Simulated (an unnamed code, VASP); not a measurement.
# One calculation of ZnSe, two programs

Contents of INCAR:

```
SYSTEM = ZnSe
PREC     = Accurate       ! precision mode
ENCUT    = 520            ! plane-wave cutoff, eV
EDIFF    = 1E-6           ! SCF threshold, eV
ISMEAR   = 0              ! smearing method
SIGMA    = 0.05           ! smearing width, eV
LREAL    = .FALSE.        ! projectors in reciprocal space
LASPH    = .TRUE.         ! aspherical terms in the spheres
NELM     = 60             ! most SCF steps
ALGO     = Normal         ! electronic algorithm
ISIF     = 2              ! what is computed and relaxed
LWAVE    = .FALSE.        ! write WAVECAR
LCHARG   = .FALSE.        ! write CHGCAR
NBANDS   = 26             ! bands
```

KPOINTS

```
Automatic mesh
0
G
  8 8 6
  0 0 0
```

The input POSCAR:

```
ZnSe
1.0
    4.0422000000      0.0000000000      0.0000000000
    0.0000000000      4.0422000000      0.0000000000
    0.0000000000      0.0000000000      5.2561416084
Zn Se
2 2
Direct
    0.0000000000      0.0000000000      0.0000000000
    0.5000000000      0.5000000000      0.0000000000
    0.0000000000      0.5000000000      0.2797006019
    0.5000000000      0.0000000000      0.7202993981
```

Input for the unnamed code:

```yaml
crystal:
  lattice:
    - [4.0422, 0.0, 0.0]
    - [0.0, 4.0422, 0.0]
    - [0.0, 0.0, 5.2561416084]
  atoms:
    - { symbol: Zn, position: [0.0, 0.0, 0.0] }
    - { symbol: Zn, position: [0.5, 0.5, 0.0] }
    - { symbol: Se, position: [0.0, 0.5, 0.2797006019] }
    - { symbol: Se, position: [0.5, 0.0, 0.7202993981] }
basis:
  ecutwfc: 520.0
kpoints:
  mp_grid: { grid: [8, 8, 6] }
hamiltonian:
  xc: lda
  pseudopotentials: { kind: paw, paw: { folder: soft_1 } }
scf:
  occupations: { method: gaussian, width: 0.05 }
output:
  forces: true
  stress: true
  eigenvalues: true
```

Alike in both runs: task single point; functional LDA; k mesh 8 × 8 × 6; occupations gaussian, width 0.05 eV; no spin polarisation.

|  | VASP | unnamed code |
| --- | --- | --- |
| version | VASP 6.6.1 | unnamed code |
| potentials or method | VASP PAW LDA potentials, release 64 (Zn, Se), cutoff 520 eV | scalar-relativistic, plane waves, PAW |
| valence electrons in the cell | 36 | 56 |

|  | VASP | unnamed code | unnamed code less VASP |
| --- | --- | --- | --- |
| gap on the k mesh at the Fermi level (eV) | 1.47 | 1.47 | -0.006 |
| least direct gap on the mesh (eV) | 1.47 | 1.47 | -0.006 |
| pressure (GPa) | -1.7 | -2.1 | -0.38 |
| traceless stress, the component that is largest in VASP (GPa) | 0.41 | 0.43 | +0.021 |
| rms of the force components (eV/Å) | 0.073 | 0.097 | +0.0243 |

LDA's correlation is that of Perdew and Zunger in VASP and of Perdew and Wang (1992) in the unnamed code. Atom by atom the forces differ by 0.024 eV/Å (rms over components). VASP's potentials hold 36 valence electrons a cell and the unnamed code's 56, so a difference there can come from the potentials and not from the codes.

How long it took:

- unnamed code: 32 s of wall time on 1 thread of an Arm Neoverse N1, started by `dft run input.yaml --threads 1 --pin off --max-ram 2048MiB --backend cpu --events-out ev --progress --plain --runs-dir out`.

Each run was timed once on a shared host, so it is rough. A time includes anything else that the run computed. The unnamed code was a development build. These times show the scale of the cost.
